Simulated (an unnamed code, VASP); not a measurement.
## SiGe: VASP beside the unnamed code

Contents of INCAR:

```
ALGO = Normal
DIPOL = 0.5 0.5 0.373
EDIFF = 1E-6
ENCUT = 410
GGA = PE
GGA_COMPAT = False
IDIPOL = 3
ISIF = 2
ISMEAR = 0
IVDW = 12
LASPH = True
LCHARG = False
LDIPOL = True
LREAL = False
LWAVE = False
NBANDS = 26
NELM = 120
NELMDL = -8
PREC = Accurate
SIGMA = 0.1
```

KPOINTS

```
k-points
0
Gamma
  9 9 1
```

The input POSCAR:

```
SiGe
1.0
    3.9205605378      0.0000000000      0.0000000000
   -1.9602802689      3.3953050228      0.0000000000
    0.0000000000      0.0000000000     18.6764415326
Si Ge
2 2
Direct
    0.3333333333      0.6666666667      0.2724405909
    0.5000000000      1.0000000000      0.5057945067
    0.6666666667      0.3333333333      0.2409452567
    0.8333333333      0.6666666667      0.4742991726
```

Input for the unnamed code:

```yaml
crystal:
  lattice:
    - [3.9205605378, 0.0, 0.0]
    - [-1.9602802689, 3.3953050228, 0.0]
    - [0.0, 0.0, 18.6764415326]
  atoms:
    - { symbol: Si, position: [0.3333333333, 0.6666666667, 0.2724405909] }
    - { symbol: Ge, position: [0.6666666667, 0.3333333333, 0.2409452567] }
    - { symbol: Si, position: [0.5, 1.0, 0.5057945067] }
    - { symbol: Ge, position: [0.8333333333, 0.6666666667, 0.4742991726] }
basis:
  ecutwfc: 420
kpoints:
  mp_grid: { grid: [9, 9, 1] }
hamiltonian:
  xc: pbe
  dispersion: d3bj
scf:
  occupations: { method: gaussian, width: 0.1 }
output:
  forces: true
  eigenvalues: true
efield:
  axis: 3
  dipole_correction: true
  ramp_width: 0.04
```

Alike in both runs: task single point; functional PBE; dispersion D3(BJ); k mesh 9 × 9 × 1; occupations gaussian, width 0.1 eV; no spin polarisation.

```csv
,VASP,unnamed code
version,VASP 6.6.1,unnamed code
potentials or method,"VASP PAW PBE potentials, release 64 (Si, Ge_d), cutoff 410 eV","scalar-relativistic, plane waves, PAW"
valence electrons in the cell,36,36
```

|  | VASP | unnamed code | unnamed code less VASP |
| --- | --- | --- | --- |
| gap on the k mesh at the Fermi level (eV) | 0.54 | 0.54 | 0.000 |
| least direct gap on the mesh (eV) | 0.61 | 0.61 | 0.000 |
| rms of the force components (eV/Å) | 0.055 | 0.058 | +0.0030 |

How long it took:

- unnamed code: 15 s of wall time on 1 thread of an Arm Neoverse V1, started by `dft run input.yaml --threads 1 --pin off --max-ram 3072MiB --backend cpu --events-out ev --progress --plain --runs-dir out`.

Each time is that of a single run on a shared host, so it is rough. A time includes anything else that the run computed. The unnamed code was a development build. These times show the scale of the cost.
